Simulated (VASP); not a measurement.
# SnHSeS in VASP: further runs, part 2 of 2

VASP 6.6.1. The steps go on from the part before.

## Step 3: Single point, PBE+D3(BJ), collinear spin

INCAR

```
PREC = Accurate
ENCUT = 400
EDIFF = 1E-6
ISMEAR = 0
SIGMA = 0.05
LREAL = F
LASPH = T
NELM = 200
ALGO = Normal
ISIF = 2
LWAVE = F
LCHARG = F
ISPIN = 2
MAGMOM = 0 0 0 1
LORBIT = 11
LDIPOL = T
IDIPOL = 3
DIPOL = 0.5 0.5 0.313
GGA = PE
IVDW = 12
NBANDS = 26
GGA_COMPAT = F
NELMDL = -8
```

KPOINTS

```
Automatic mesh
0
Gamma
  9 9 1
```

POSCAR

```
SnHSeS
1.0
    3.6702597540      0.0000000000      0.0000000000
   -1.8351298770      3.1785381854      0.0000000000
    0.0000000000      0.0000000000     20.3330043968
Sn S Se H
1 1 1 1
Direct
    0.0000000000      0.0000000000      0.2826327887
    0.3333333333      0.6666666667      0.3606453947
    0.3333333333      0.6666666667      0.1967244939
    0.8888888889      0.1111111111      0.4127773856
```

Potentials or basis: VASP PAW PBE potentials, release 64 (Sn_d, S, Se, H).

The run is started by

```sh
$ cat potpaw_PBE.64/Sn_d/POTCAR potpaw_PBE.64/S/POTCAR potpaw_PBE.64/Se/POTCAR potpaw_PBE.64/H/POTCAR > POTCAR
$ mpirun -np 1 vasp_std > vasp.out
```

OUTCAR:

```text
PREC = Accurate
   ENCUT = 400
   EDIFF = 1E-6
   ISMEAR = 0
   LREAL = F
   LASPH = T
   NELM = 200
   ISIF = 2
   ISPIN = 2
   LORBIT = 11
   GGA = PE
   IVDW = 12
   NELMDL = -8
 IVDW          = 12

 ion  position               nearest neighbor table
   1  0.000  0.000  0.283-   2 2.65   2 2.65   2 2.65   3 2.75   3 2.75   3 2.75
   2  0.333  0.667  0.361-   1 2.65   1 2.65   1 2.65
   3  0.333  0.667  0.197-   1 2.75   1 2.75   1 2.75
   4  0.889  0.111  0.413-

  LATTYP: Found a hexagonal cell.
 ALAT       =     3.6702597540
 C/A-ratio  =     5.5399360698

  Lattice vectors:

 A1 = (   3.6702597540,   0.0000000000,   0.0000000000)
 A2 = (  -1.8351298770,   3.1785381854,   0.0000000000)
 A3 = (   0.0000000000,   0.0000000000,  20.3330043968)

Analysis of symmetry for initial positions (statically):
=====================================================================
 Subroutine PRICEL returns:
 Original cell was already a primitive cell.

 Routine SETGRP: Setting up the symmetry group for a
 hexagonal supercell.

 Subroutine GETGRP returns: Found  2 space group operations
 (whereof  2 operations were pure point group operations)
 out of a pool of 24 trial point group operations.

The static configuration has the point symmetry C_1h.

Analysis of symmetry for dynamics (positions and initial velocities):
=====================================================================
 Subroutine PRICEL returns:
 Original cell was already a primitive cell.

 Routine SETGRP: Setting up the symmetry group for a
 hexagonal supercell.

 Subroutine GETGRP returns: Found  2 space group operations
 (whereof  2 operations were pure point group operations)
 out of a pool of 24 trial point group operations.

The dynamic configuration has the point symmetry C_1h.

Analysis of structural, dynamic, and magnetic symmetry:
=====================================================================
 Subroutine PRICEL returns:
 Original cell was already a primitive cell.

 Routine SETGRP: Setting up the symmetry group for a
 hexagonal supercell.

 Subroutine GETGRP returns: Found  2 space group operations
 (whereof  2 operations were pure point group operations)
 out of a pool of 24 trial point group operations.

The overall configuration has the point symmetry C_1h.

 Subroutine INISYM returns: Found  2 space group operations
 (whereof  2 operations are pure point group operations),
 and found     1 'primitive' translations

----------------------------------------------------------------------------------------

                                     Primitive cell

  volume of cell :     237.2061

  direct lattice vectors                    reciprocal lattice vectors
     3.670259754  0.000000000  0.000000000     0.272460280  0.157305016  0.000000000
    -1.835129877  3.178538185  0.000000000     0.000000000  0.314610032  0.000000000
     0.000000000  0.000000000 20.333004397     0.000000000  0.000000000  0.049181123

  length of vectors
     3.670259754  3.670259754 20.333004397     0.314610032  0.314610032  0.049181123

  position of ions in fractional coordinates (direct lattice)
     0.000000000  0.000000000  0.282632789
[... 86 lines left out ...]
   NFREE  =      0    steps in history (QN), initial steepest desc. (CG)
   ISIF   =      2    stress and relaxation
   ISYM   =      2    0-nonsym 1-usesym 2-fastsym
   POTIM  = 0.5000    time-step for ionic-motion
   TEBEG  =    0.0;   TEEND  =   0.0 temperature during run
   PSTRESS=    0.0 pullay stress
   NELECT =      27.0000    total number of electrons
   NUPDOWN=      -1.0000    fix difference up-down
   EMIN   =  10.00;   EMAX   =-10.00  energy-range for DOS
   EFERMI =   0.00;   METHOD = LEGACY
   ISMEAR =     0;   SIGMA  =   0.05  broadening in eV -4-tet -1-fermi 0-gaus
   EFERMI_NEDOS =   21; number of points for ismear=-14 and -15
   IALGO  =     38    algorithm
   IMIX   =      4    mixing-type and parameters
     AMIX     =   0.40;   BMIX     =  1.00
     AMIX_MAG =   1.60;   BMIX_MAG =  1.00
  volume/ion in A,a.u.               =      59.30       400.19
  Fermi-wavevector in a.u.,A,eV,Ry     =   0.793391  1.499292  8.564458  0.629470
  Thomas-Fermi vector in A             =   1.899318
   LORBIT       =     11    0 simple, 1 ext, 2 COOP (PROOUT), +10 PAW based schemes
   GGA     = PE    functional components
   LHFCALC =     F    Hartree Fock is set to
   AEXX    =    0.0000 exact exchange contribution
   IVDW    =    12    specifies the selected vdW correction
   LEPSILON=     F    determine dielectric tensor
   LRPA    =     F    only Hartree local field effects (RPA)
 spin polarized calculation
 Gauss-broadening in eV      SIGMA  =   0.05
  energy-cutoff  :      400.00
  volume of cell :      237.21
 maximum number of plane-waves:      4344
   NGX = 11   NGY = 11   NGZ = 67

 dipolmoment           0.000000      0.000000      0.000016 electrons x Angstroem

 number of electron      27.0000010 magnetization       0.0000657

 dipolmoment           0.000000      0.000000     -0.016394 electrons x Angstroem

 Free energy of the ion-electron system (eV)
  ---------------------------------------------------
  ext. energy  EPLUGINS =         0.00000000
  ---------------------------------------------------
  free energy    TOTEN  =       -13.38014382 eV

  energy without entropy =      -13.37768429  energy(sigma->0) =      -13.37891405

 E-fermi :  -1.9600     XC(G=0):  -3.6459

 val. band max:       -1.9682926858   @ k =   0.4444   0.3333   0.0000
 cond. band min:      -1.9577475930   @ k =  -0.3333   0.3333   0.0000
 fundamental gap:      0.0105450927
 Fermi energy:        -1.9599634192

 spin component 1

 k-point     1 :       0.0000    0.0000    0.0000
  band No.  band energies     occupation
      1     -23.7262      1.00000
      2     -23.7252      1.00000
      3     -23.6658      1.00000
      4     -23.6508      1.00000
      5     -23.6500      1.00000
      6     -16.5930      1.00000
[... 661 lines left out ...]
     24       7.1635      0.00000
     25       7.6649      0.00000

 [... further k-points ...]

 spin component 2

 k-point     1 :       0.0000    0.0000    0.0000
  band No.  band energies     occupation
      1     -23.7262      1.00000
      2     -23.7252      1.00000
      3     -23.6658      1.00000
      4     -23.6508      1.00000
      5     -23.6500      1.00000
      6     -16.5930      1.00000
[... 661 lines left out ...]
     24       7.1558      0.00000
     25       7.6643      0.00000

 [... further k-points ...]

 [bands above 25 left out]

------------------------ aborting loop because EDIFF is reached ----------------------------------------

 vacuum level on the upper side and lower side of the slab       (xc-potential included)        -0.124         0.123

 Edisp (eV)   -0.84279

 E8    (eV) :    -0.3629

  FORCE on cell =-STRESS in cart. coord.  units (eV):
  Direction    XX          YY          ZZ          XY          YZ          ZX
  --------------------------------------------------------------------------------------
  -------------------------------------------------------------------------------------
  Total       0.22151    -1.53305     1.69287    -1.51949    -0.00781     0.01353
  in kB       1.49614   -10.35477    11.43425   -10.26319    -0.05277     0.09140
  external pressure =        0.86 kB  Pullay stress =        0.00 kB

 VOLUME and BASIS-vectors are now :
 -----------------------------------------------------------------------------
  energy-cutoff  :      400.00
  volume of cell :      237.21
      direct lattice vectors                 reciprocal lattice vectors
     3.670259754  0.000000000  0.000000000     0.272460280  0.157305016  0.000000000
    -1.835129877  3.178538185  0.000000000     0.000000000  0.314610032  0.000000000
     0.000000000  0.000000000 20.333004397     0.000000000  0.000000000  0.049181123

 POSITION                                       TOTAL-FORCE (eV/Angst)
 -----------------------------------------------------------------------------------
      0.00000      0.00000      5.74677        -0.090870      0.052464     -1.711534
     -0.00000      2.11903      7.33300         0.680813     -0.393067      2.330132
     -0.00000      2.11903      4.00000        -0.112567      0.064991      0.066850
      3.05855      0.35317      8.39300        -0.477376      0.275613     -0.685447
 -----------------------------------------------------------------------------------
    total drift:                               -0.000011      0.000007     -0.000952

  FREE ENERGIE OF THE ION-ELECTRON SYSTEM (eV)
  ---------------------------------------------------
  free  energy   TOTEN  =       -14.2229312393 eV

  energy  without entropy=      -14.2204717070  energy(sigma->0) =      -14.22170147

 vacuum level on the upper side and lower side of the slab         3.221         3.474

 total charge

# of ion       s       p       d       tot
------------------------------------------
    1        1.167   0.950  10.077  12.194
    2        1.377   2.241   0.000   3.617
    3        1.490   2.279   0.028   3.798
    4        0.374   0.006   0.000   0.380
--------------------------------------------------
tot          4.408   5.475  10.106  19.989

 magnetization (x)

# of ion       s       p       d       tot
------------------------------------------
    1        0.000   0.000   0.000   0.000
    2        0.000   0.000   0.000   0.000
    3        0.000   0.000  -0.000   0.000
    4        0.000   0.000   0.000   0.000
--------------------------------------------------
tot          0.000   0.000   0.000   0.000
```

OSZICAR:

```text
N       E                     dE             d eps       ncg     rms          rms(c)
DAV:   1     0.174243681732E+03    0.17424E+03   -0.10106E+04  2816   0.720E+02
DAV:   2     0.938863445409E+01   -0.16486E+03   -0.15691E+03  3178   0.190E+02
DAV:   3    -0.124067254682E+02   -0.21795E+02   -0.21504E+02  3346   0.808E+01
[... 22 lines left out ...]
DAV:  26    -0.133801302142E+02   -0.28855E-04   -0.22892E-06  2530   0.377E-03    0.146E-03
DAV:  27    -0.133801377759E+02   -0.75617E-05   -0.57949E-07  2406   0.192E-03    0.123E-03
DAV:  28    -0.133801415193E+02   -0.37434E-05   -0.22678E-07  2444   0.134E-03    0.696E-04
DAV:  29    -0.133801426102E+02   -0.10909E-05   -0.60865E-08  2272   0.778E-04    0.437E-04
DAV:  30    -0.133801436783E+02   -0.10680E-05   -0.71934E-08  2398   0.759E-04    0.230E-04
DAV:  31    -0.133801438190E+02   -0.14072E-06   -0.47913E-08  2328   0.532E-04
   1 F= -.14222931E+02 E0= -.14221701E+02  d E =-.245953E-02  mag=     0.0001
```

Wall time 14 min (1 thread of Oxide Virtual Turin-like, shared host); peak memory 0.41 GiB.

Results:

```yaml
Free_energy: -14.2229 eV
Largest_force: 2.459 eV/Å
Net_moment: 0.00 μB per cell
Valence_electrons_inside_the_program's_atomic_spheres: Sn 12.19; S 3.62; Se 3.80; H 0.38
Dispersion_energy_per_atom: -0.211 eV
```

Forces on the atoms (eV/Å):
```
Sn  -0.091  0.052 -1.712
S    0.681 -0.393  2.330
Se  -0.113  0.065  0.067
H   -0.477  0.276 -0.685
```

Caveat: spin-orbit coupling is left out, which moves the levels of the heavy elements.

## Step 4: Single point, PBE+D3(BJ), collinear spin

INCAR

```
PREC     = Accurate       # precision mode
ENCUT    = 400            # plane-wave cutoff, eV
EDIFF    = 1E-6           # SCF threshold, eV
ISMEAR   = 0              # smearing method
SIGMA    = 0.05           # smearing width, eV
LREAL    = False          # projectors in reciprocal space
LASPH    = True           # aspherical terms in the spheres
NELM     = 200            # most SCF steps
ALGO     = Normal         # electronic algorithm
ISIF     = 2              # what is computed and relaxed
LWAVE    = False          # write WAVECAR
LCHARG   = True           # write CHGCAR
ISPIN    = 2              # spin polarisation
MAGMOM   = 0 0 0 1        # initial moments
LORBIT   = 11             # projections on sites
LDIPOL   = True         
IDIPOL   = 3            
DIPOL    = 0.5 0.5 0.319
GGA      = PE             # functional
IVDW     = 12             # dispersion correction
LELF     = True           # ELF
LVHAR    = True         
LVACPOTAV= True         
NBANDS   = 26             # bands
GGA_COMPAT= False        
NELMDL   = -8
```

KPOINTS is that of step 3.

Edit POSCAR of step 3 so:

```diff
@@ -11,2 +11,2 @@
     0.3333333333      0.6666666667      0.1967244939
-    0.8888888889      0.1111111111      0.4127773856
+    0.7777777778      0.2222222222      0.4349088912
```

The run is started by

```sh
$ cat potpaw_PBE.64/Sn_d/POTCAR potpaw_PBE.64/S/POTCAR potpaw_PBE.64/Se/POTCAR potpaw_PBE.64/H/POTCAR > POTCAR
$ mpirun -np 1 vasp_std > vasp.out
```

It took 47 min on 1 thread of Oxide Virtual Turin-like, shared host; peak memory 0.42 GiB.

It converged, with:

```
Free energy                                           : -13.7893 eV
Largest force                                         : 1.175 eV/Å
Net moment                                            : 0.73 μB per cell
Site moments                                          : Sn +0.04; S +0.02; Se +0.03; H +0.24 μB
Valence electrons inside the program's atomic spheres : Sn 12.16; S 3.64; Se 3.80; H 0.37
Dispersion energy per atom                            : -0.207 eV
```

Forces in eV/Å, atoms in the order of the input:
```
Sn   0.009 -0.005 -0.503
S   -0.010  0.006  1.175
Se  -0.058  0.033  0.067
H    0.058 -0.034 -0.739
```

Levels at points of the mesh, in eV from the Fermi level:
Spin up:
| k point | band 12 | band 13 | band 14 | band 15 | band 16 | band 17 |
| --- | --- | --- | --- | --- | --- | --- |
| (0.00, 0.00, 0.00) | -0.80 | -0.08 | -0.06 | 1.22 | 3.93 | 4.28 |
Spin down:
```
           k point  band 11  band 12  band 13  band 14  band 15  band 16
(0.00, 0.00, 0.00)    -1.41    -0.07    -0.03    -0.01     2.15     4.03
```

Caveat: a moment this small can come from the mesh or the smearing; spin-orbit coupling is left out, which moves the levels of the heavy elements.

## Step 5: Single point, PBE+D3(BJ), collinear spin

INCAR

```
PREC = Accurate
ENCUT = 400
EDIFF = 1E-6
ISMEAR = 0
SIGMA = 0.05
LREAL = False
LASPH = True
NELM = 200
ALGO = Normal
ISIF = 2
LWAVE = False
LCHARG = False
ISPIN = 2
MAGMOM = 0 0 0 1
LORBIT = 11
LDIPOL = True
IDIPOL = 3
DIPOL = 0.5 0.5 0.330
GGA = PE
IVDW = 12
NBANDS = 26
GGA_COMPAT = False
NELMDL = -8
```

KPOINTS is that of step 4.

Edit POSCAR of step 4 so:

```diff
@@ -11,2 +11,2 @@
     0.3333333333      0.6666666667      0.1967244939
-    0.7777777778      0.2222222222      0.4349088912
+    0.7777777778      0.2222222222      0.4791719023
```

The run is started by

```sh
$ cat potpaw_PBE.64/Sn_d/POTCAR potpaw_PBE.64/S/POTCAR potpaw_PBE.64/Se/POTCAR potpaw_PBE.64/H/POTCAR > POTCAR
$ mpirun -np 1 vasp_std > vasp.out
```

Run time: 9.4 min. Hardware: 1 thread of Oxide Virtual Turin-like, shared host; peak memory 0.41 GiB.

The run converged. Its results:

| Item | Value |
| --- | --- |
| Free energy | -13.5960 eV |
| Largest force | 0.075 eV/Å |
| Band gap on the k mesh | 0.17 eV (least direct gap 0.48 eV) |
| Net moment | 1.00 μB per cell |
| Site moments | Sn +0.01; S +0.01; Se +0.01; H +0.37 μB |
| Valence electrons inside the program's atomic spheres | Sn 12.12; S 3.67; Se 3.81; H 0.38 |
| Dispersion energy per atom | -0.199 eV |

Forces on the atoms (eV/Å):
```
Sn  -0.006  0.004 -0.014
S    0.023 -0.013  0.070
Se  -0.009  0.005 -0.001
H   -0.007  0.004 -0.055
```

Levels at points of the mesh, in eV from the valence-band top:
Spin up:
| k point | band 11 | band 12 | band 13 | band 14 | band 15 | band 16 | band 17 | band 18 |
| --- | --- | --- | --- | --- | --- | --- | --- | --- |
| (0.00, 0.00, 0.00) | -1.23 | -1.23 | -0.01 | -0.01 | 0.75 | 3.93 | 4.38 | 4.38 |
Spin down:
```tsv
k point	band 11	band 12	band 13	band 14	band 15	band 16
(0.00, 0.00, 0.00)	-1.21	0.00	0.00	0.48	2.86	4.01
```

Caveat: spin-orbit coupling is left out, which moves the levels of the heavy elements.

## Step 6: Summary

| cell | gap on the mesh (eV) | moment (μB) | largest force (eV/Å) |
| --- | --- | --- | --- |
| as given, atomic positions A | none | 0.00 | 2.58 |
| as given, atomic positions B | none | 0.00 | 2.46 |
| as given, atomic positions C | none | 0.73 | 1.18 |
| as given, atomic positions D | 0.17 | 1.00 | 0.08 |

Alike in all rows: task single point; level PBE+D3(BJ); potentials or basis VASP PAW PBE potentials, release 64 (Sn_d, S, Se, H); spin collinear; k mesh 9 × 9 × 1; cutoff (eV) 400; smearing gaussian 0.05 eV.

Caveats: spin-orbit coupling is left out, which moves the levels of the heavy elements; a moment this small can come from the mesh or the smearing (at least some runs).

Total energies depend on the potentials used, so only differences within one code and one set of settings carry meaning.

The gap in the log of VASP goes by the Fermi energy; the results here count the filled bands.